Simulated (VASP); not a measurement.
# B16HN15 (a cell with a defect) in VASP: single point with PBE

Aim: the single point of B16HN15 (a cell with a defect) with PBE.

All numbers are computed with VASP 6.6.1; they aren't measurements. Logs are shortened: lines on timing, memory, paths and dates and some standing lists are left out, and cuts for length are marked.

**1. The cell of the first run**

The cell holds a defect, 32 atoms: a = 6.277 Å, b = 6.277 Å, c = 6.277 Å, α = 109.47°, β = 109.47°, γ = 109.47°.

**2. Single point, PBE**

The input, INCAR:

```
SYSTEM = B16HN15
ALGO = Normal
EDIFF = 1E-6
ENCUT = 520
GGA = PE
GGA_COMPAT = .FALSE.
ISIF = 2
ISMEAR = -1
LASPH = .TRUE.
LCHARG = .FALSE.
LREAL = Auto
LWAVE = .FALSE.
NBANDS = 84
NELECT = 122.0
NELM = 120
PREC = Accurate
SIGMA = 0.01
```

The input, KPOINTS:

```
Automatic mesh
0
Gamma
  1 1 1
  0.25 0.25 0.25
```

The input, POSCAR:

```
B16HN15
1.0
   -3.6241103844      3.6241103844     -3.6241103844
    3.6241103844      3.6241103844      3.6241103844
    3.6241103844     -3.6241103844     -3.6241103844
B N H
16 15 1
Direct
    0.0033354711      0.0049532203      0.0034731973
   -0.0039304898      0.2500136474      0.7511894321
   -0.0039431706      0.5013286827      0.4998588037
    0.0033413416      0.7536293203      0.2548058804
    0.2483791342     -0.0013274679      0.7448886432
    0.2162174172      0.2500090667      0.4998523047
    0.2483849784      0.4950149563      0.2485229633
    0.2546703611      0.7536441627      0.0034817829
    0.4997227444     -0.0335602072      0.4998584824
    0.4997190751      0.2500177060      0.2165185177
    0.4997132212      0.5013264709     -0.0037858131
    0.4997211992      0.7463513613      0.7511838388
    0.7447388012     -0.0013200190      0.2485194129
    0.7510339104      0.2500084632     -0.0037888029
    0.7830160609      0.5333155168      0.7831489091
    0.7510438667      0.7463635964      0.4998543009
    0.0020486749      0.0018385089      0.2516899149
   -0.0002884009      0.2500056457     -0.0001445146
   -0.0026132818      0.4995125631      0.7493600737
   -0.0002904334      0.7500016627      0.4998515465
    0.2515493178      0.0018423777      0.0021872549
    0.2501932759      0.2499941970      0.7480088288
    0.2501899121      0.4981608228      0.4998468451
    0.2515559319      0.7523490093      0.2516976165
    0.4997110789      0.0004913060      0.7480080363
    0.4997150911      0.4981744456      0.2503368762
    0.4997171992      0.7500073155     -0.0001504134
    0.7478722469      0.0004956998      0.4998505879
    0.7478749642      0.2500020594      0.2503376749
    0.7492063190      0.4994975472     -0.0024931066
    0.7492268732      0.7476856615      0.7493582289
    0.5000551606      0.2504864469      0.4999021565
```

Potentials or basis: VASP PAW PBE potentials, release 64 (B, N, H).

The run is started by

```console
> cat potpaw_PBE.64/B/POTCAR potpaw_PBE.64/N/POTCAR potpaw_PBE.64/H/POTCAR > POTCAR
> mpirun -np 1 vasp_std > vasp.out
```

OUTCAR:

```text
SYSTEM = B16HN15
   EDIFF = 1E-6
   ENCUT = 520
   GGA = PE
   ISIF = 2
   ISMEAR = -1
   LASPH = .TRUE.
   LREAL = Auto
   NELECT = 122.0
   NELM = 120
   PREC = Accurate

 ion  position               nearest neighbor table
   1  0.003  0.005  0.003-  18 1.55  21 1.57  17 1.57  31 1.60
   2  0.996  0.250  0.751-  18 1.55  19 1.57  28 1.57  22 1.60
   3  0.996  0.501  0.500-  20 1.55  19 1.57  29 1.57  23 1.60
   4  0.003  0.754  0.255-  20 1.55  24 1.57  17 1.57  30 1.60
   5  0.248  0.999  0.745-  20 1.55  22 1.57  25 1.57  21 1.60
   6  0.216  0.250  0.500-  23 1.50  17 1.50  22 1.50
   7  0.248  0.495  0.249-  18 1.55  26 1.57  23 1.57  24 1.60
   8  0.255  0.754  0.003-  27 1.55  21 1.57  24 1.57  19 1.60
   9  0.500  0.966  0.500-  28 1.50  25 1.50  24 1.50
  10  0.500  0.250  0.217-  26 1.50  29 1.50  21 1.50
  11  0.500  0.501  0.996-  27 1.55  30 1.57  22 1.57  26 1.60
  12  0.500  0.746  0.751-  27 1.55  31 1.57  23 1.57  25 1.60
  13  0.745  0.999  0.249-  27 1.55  29 1.57  28 1.57  17 1.60
  14  0.751  0.250  0.996-  18 1.55  30 1.57  25 1.57  29 1.60
  15  0.783  0.533  0.783-  31 1.50  19 1.50  30 1.50
  16  0.751  0.746  0.500-  20 1.55  31 1.57  26 1.57  28 1.60
  17  0.002  0.002  0.252-   6 1.50   4 1.57   1 1.57  13 1.60
  18  1.000  0.250  1.000-   7 1.55   2 1.55  14 1.55   1 1.55
  19  0.997  0.500  0.749-  15 1.50   3 1.57   2 1.57   8 1.60
  20  1.000  0.750  0.500-  16 1.55   3 1.55   5 1.55   4 1.55
  21  0.252  0.002  0.002-  10 1.50   8 1.57   1 1.57   5 1.60
[... 8 lines left out ...]
  30  0.749  0.499  0.998-  15 1.50  14 1.57  11 1.57   4 1.60
  31  0.749  0.748  0.749-  15 1.50  16 1.57  12 1.57   1 1.60
  32  0.500  0.250  0.500-

  LATTYP: Found a body centered cubic cell.
 ALAT       =     7.2482207688

  Lattice vectors:

 A1 = (  -3.6241103844,   3.6241103844,  -3.6241103844)
 A2 = (   3.6241103844,   3.6241103844,   3.6241103844)
 A3 = (   3.6241103844,  -3.6241103844,  -3.6241103844)

Analysis of symmetry for initial positions (statically):
=====================================================================
 Subroutine PRICEL returns:
 Original cell was already a primitive cell.

 Routine SETGRP: Setting up the symmetry group for a
 body centered cubic supercell.

 Subroutine GETGRP returns: Found  1 space group operations
 (whereof  1 operations were pure point group operations)
 out of a pool of 48 trial point group operations.

The static configuration has the point symmetry C_1 .

Analysis of symmetry for dynamics (positions and initial velocities):
=====================================================================
 Subroutine PRICEL returns:
 Original cell was already a primitive cell.

 Routine SETGRP: Setting up the symmetry group for a
 body centered cubic supercell.

 Subroutine GETGRP returns: Found  1 space group operations
 (whereof  1 operations were pure point group operations)
 out of a pool of 48 trial point group operations.

The dynamic configuration has the point symmetry C_1 .

 Subroutine INISYM returns: Found  1 space group operations
 (whereof  1 operations are pure point group operations),
 and found     1 'primitive' translations

----------------------------------------------------------------------------------------

                                     Primitive cell

  volume of cell :     190.3988

  direct lattice vectors                    reciprocal lattice vectors
    -3.624110384  3.624110384 -3.624110384     0.000000000  0.137964893 -0.137964893
     3.624110384  3.624110384  3.624110384     0.137964893  0.137964893  0.000000000
     3.624110384 -3.624110384 -3.624110384     0.137964893  0.000000000 -0.137964893

  length of vectors
     6.277143318  6.277143318  6.277143318     0.195111822  0.195111822  0.195111822

  position of ions in fractional coordinates (direct lattice)
     0.003335471  0.004953220  0.003473197
     0.996069510  0.250013647  0.751189432
     0.996056829  0.501328683  0.499858804
     0.003341342  0.753629320  0.254805880
     0.248379134  0.998672532  0.744888643
     0.216217417  0.250009067  0.499852305
[... 24 lines left out ...]
     0.749226873  0.747685662  0.749358229
     0.500055161  0.250486447  0.499902156

  ion indices of the primitive-cell ions
   primitive index   ion index
                 1           1
                 2           2
                 3           3
                 4           4
                 5           5
                 6           6
[... 24 lines left out ...]
                31          31
                32          32

----------------------------------------------------------------------------------------

 KPOINTS: Automatic mesh

Automatic generation of k-mesh.
 Grid dimensions read from file:
 generate k-points for:    1    1    1

 Generating k-lattice:

  Cartesian coordinates                     Fractional coordinates (reciprocal lattice)
     0.000000000  0.137964893 -0.137964893     1.000000000  0.000000000  0.000000000
     0.137964893  0.137964893  0.000000000     0.000000000  1.000000000  0.000000000
     0.137964893  0.000000000 -0.137964893     0.000000000  0.000000000  1.000000000

  Length of vectors
     0.195111822  0.195111822  0.195111822

  Shift w.r.t. Gamma in fractional coordinates (k-lattice)
     0.250000000  0.250000000  0.250000000

 Subroutine IBZKPT returns following result:
 ===========================================

 Found      1 irreducible k-points:

 Following reciprocal coordinates:
            Coordinates               Weight
  0.250000  0.250000  0.250000      2.000000
   k-points           NKPTS =      1   k-points in BZ     NKDIM =      1   number of bands    NBANDS=     84
   number of dos      NEDOS =    301   number of ions     NIONS =     32
   total plane-waves  NPLWV = 110592
   dimension x,y,z NGX =    48 NGY =   48 NGZ =   48
   dimension x,y,z NGXF=    96 NGYF=   96 NGZF=   96
   ions per type =              16  15   1
   NGX,Y,Z   is equivalent  to a cutoff of  12.71, 12.71, 12.71 a.u.
   NGXF,Y,Z  is equivalent  to a cutoff of  25.42, 25.42, 25.42 a.u.
 SYSTEM =  B16HN15
   PREC   = accura    normal or accurate (medium, high low for compatibility)
   ISTART =      0    job   : 0-new  1-cont  2-samecut
   ICHARG =      2    charge: 1-file 2-atom 10-const
   ISPIN  =      1    spin polarized calculation?
   LNONCOLLINEAR =      F non collinear calculations
   LSORBIT =      F    spin-orbit coupling
   LASPH  =      T    aspherical Exc in radial PAW
   ENCUT  =  520.0 eV  38.22 Ry    6.18 a.u.  11.67 11.67 11.67*2*pi/ulx,y,z
   NELM   =    120;   NELMIN=  2; NELMDL= -5     # of ELM steps
   EDIFF  = 0.1E-05   stopping-criterion for ELM
   LREAL  =      T    real-space projection
   EDIFFG = 0.1E-04   stopping-criterion for IOM
   NSW    =      0    number of steps for IOM
   IBRION =     -1    ionic relax: 0-MD 1-quasi-New 2-CG
   NFREE  =      0    steps in history (QN), initial steepest desc. (CG)
   ISIF   =      2    stress and relaxation
   ISYM   =      2    0-nonsym 1-usesym 2-fastsym
   POTIM  = 0.5000    time-step for ionic-motion
   TEBEG  =    0.0;   TEEND  =   0.0 temperature during run
   PSTRESS=    0.0 pullay stress
   NELECT =     122.0000    total number of electrons
   NUPDOWN=      -1.0000    fix difference up-down
   EMIN   =  10.00;   EMAX   =-10.00  energy-range for DOS
   EFERMI =   0.00;   METHOD = LEGACY
   ISMEAR =    -1;   SIGMA  =   0.01  broadening in eV -4-tet -1-fermi 0-gaus
   EFERMI_NEDOS =   21; number of points for ismear=-14 and -15
   IALGO  =     38    algorithm
   IMIX   =      4    mixing-type and parameters
     AMIX     =   0.40;   BMIX     =  1.00
     AMIX_MAG =   1.60;   BMIX_MAG =  1.00
  volume/ion in A,a.u.               =       5.95        40.15
  Fermi-wavevector in a.u.,A,eV,Ry     =   1.411367  2.667097 27.102226  1.991957
  Thomas-Fermi vector in A             =   2.533226
   LORBIT       =      0    0 simple, 1 ext, 2 COOP (PROOUT), +10 PAW based schemes
   GGA     = PE    functional components
   LHFCALC =     F    Hartree Fock is set to
   AEXX    =    0.0000 exact exchange contribution
   IVDW    =     0    specifies the selected vdW correction
   LEPSILON=     F    determine dielectric tensor
   LRPA    =     F    only Hartree local field effects (RPA)
 non-spin polarized calculation
  energy-cutoff  :      520.00
  volume of cell :      190.40
 maximum number of plane-waves:      5072
 NGX is ok and might be reduce to    48

 number of electron     122.0000028 magnetization

 Free energy of the ion-electron system (eV)
  ---------------------------------------------------
  ext. energy  EPLUGINS =         0.00000000
  ---------------------------------------------------
  free energy    TOTEN  =      -286.33398114 eV

  energy without entropy =     -286.33398114  energy(sigma->0) =     -286.33398114

 E-fermi :   6.1754     XC(G=0): -12.5453

 val. band max:        5.8454794676   @ k =   0.2500   0.2500   0.2500
 cond. band min:      11.2691916793   @ k =   0.2500   0.2500   0.2500
 fundamental gap:      5.4237122116
 Fermi energy:         6.1754002768

 k-point     1 :       0.2500    0.2500    0.2500
  band No.  band energies     occupation
      1     -11.6564      2.00000
      2     -11.6559      2.00000
      3     -11.6554      2.00000
      4     -11.2180      2.00000
      5      -8.6505      2.00000
      6      -8.6500      2.00000
[... 65 lines left out ...]
     72      15.0359      0.00000
     73      15.0363      0.00000
 [bands above 73 left out]

------------------------ aborting loop because EDIFF is reached ----------------------------------------

  FORCE on cell =-STRESS in cart. coord.  units (eV):
  Direction    XX          YY          ZZ          XY          YZ          ZX
  --------------------------------------------------------------------------------------
  -------------------------------------------------------------------------------------
  Total      -20.1129945    -20.1120070    -20.1138181      0.0028026      0.0091122      0.0353205
  in kB     -169.2478165   -169.2395071   -169.2547469      0.0235834      0.0766776      0.2972170
  external PRESSURE =    -169.2473568 kB  Pullay stress =       0.0000000 kB

 VOLUME and BASIS-vectors are now :
 -----------------------------------------------------------------------------
  energy-cutoff  :      520.00
  volume of cell :      190.40
      direct lattice vectors                 reciprocal lattice vectors
    -3.624110384  3.624110384 -3.624110384     0.000000000  0.137964893 -0.137964893
     3.624110384  3.624110384  3.624110384     0.137964893  0.137964893  0.000000000
     3.624110384 -3.624110384 -3.624110384     0.137964893  0.000000000 -0.137964893

 POSITION                                       TOTAL-FORCE (eV/Angst)
 -----------------------------------------------------------------------------------
      0.01845      0.01745     -0.00672        -0.005530     -0.005099      0.003618
      0.01860      1.79355     -5.42618        -0.006266      0.006041     -0.005257
      0.01859      3.61515     -3.60449        -0.007259      0.006723     -0.005471
      3.64257      1.81990      1.79568        -0.005379     -0.004953      0.006104
      5.41870      1.81989      0.01959         0.005750     -0.004944     -0.005971
      1.93398     -0.12186     -1.68906        -0.000437      0.000739     -0.000332
[... 24 lines left out ...]
      2.71017      2.70922     -2.72134         0.010313      0.008867      0.005899
      0.90724      0.90835     -2.71617        -0.000332     -0.002295     -0.000150
 -----------------------------------------------------------------------------------
    total drift:                               -0.000411      0.000889     -0.004168

  FREE ENERGIE OF THE ION-ELECTRON SYSTEM (eV)
  ---------------------------------------------------
  free  energy   TOTEN  =      -286.3339811413 eV

  energy  without entropy=     -286.3339811413  energy(sigma->0) =     -286.33398114
```

It took 1.7 min on 1 thread of Intel Xeon (Emerald Rapids), shared host; peak memory 0.32 GiB.

Results:

```yaml
Free_energy: -286.3340 eV
Largest_force: 0.016 eV/Å
```

Forces in eV/Å, atoms in the order of the input:
```
B   -0.006 -0.005  0.004
B   -0.006  0.006 -0.005
B   -0.007  0.007 -0.005
B   -0.005 -0.005  0.006
B    0.006 -0.005 -0.006
B    0.000  0.001  0.000
B    0.006  0.006  0.006
B   -0.005 -0.006  0.006
B    0.001  0.001  0.002
B    0.000  0.000 -0.001
B    0.005 -0.006 -0.006
B    0.005  0.005  0.007
B   -0.006  0.006 -0.005
B    0.006 -0.006 -0.007
B   -0.001  0.000  0.000
B    0.005  0.005  0.006
N   -0.005 -0.010  0.010
N    0.000  0.000  0.001
N   -0.005  0.009 -0.010
N    0.000  0.000  0.001
N   -0.010 -0.006  0.010
N    0.010 -0.008 -0.006
N    0.011  0.006  0.009
N   -0.011 -0.011  0.005
N    0.006 -0.010 -0.010
N    0.006  0.009  0.010
N    0.000 -0.001  0.000
N   -0.010  0.006 -0.011
N   -0.009  0.010 -0.006
N    0.010 -0.005 -0.010
N    0.010  0.009  0.006
H    0.000 -0.002  0.000
```

Caveat: the k points lie up to 1.23 Å⁻¹ apart, too coarse for converged energies, forces and pressures; the cell carries a net charge on a neutralising background, which shifts energy and pressure; the cell is charged against a uniform background, so pressure and absolute levels hang on convention.
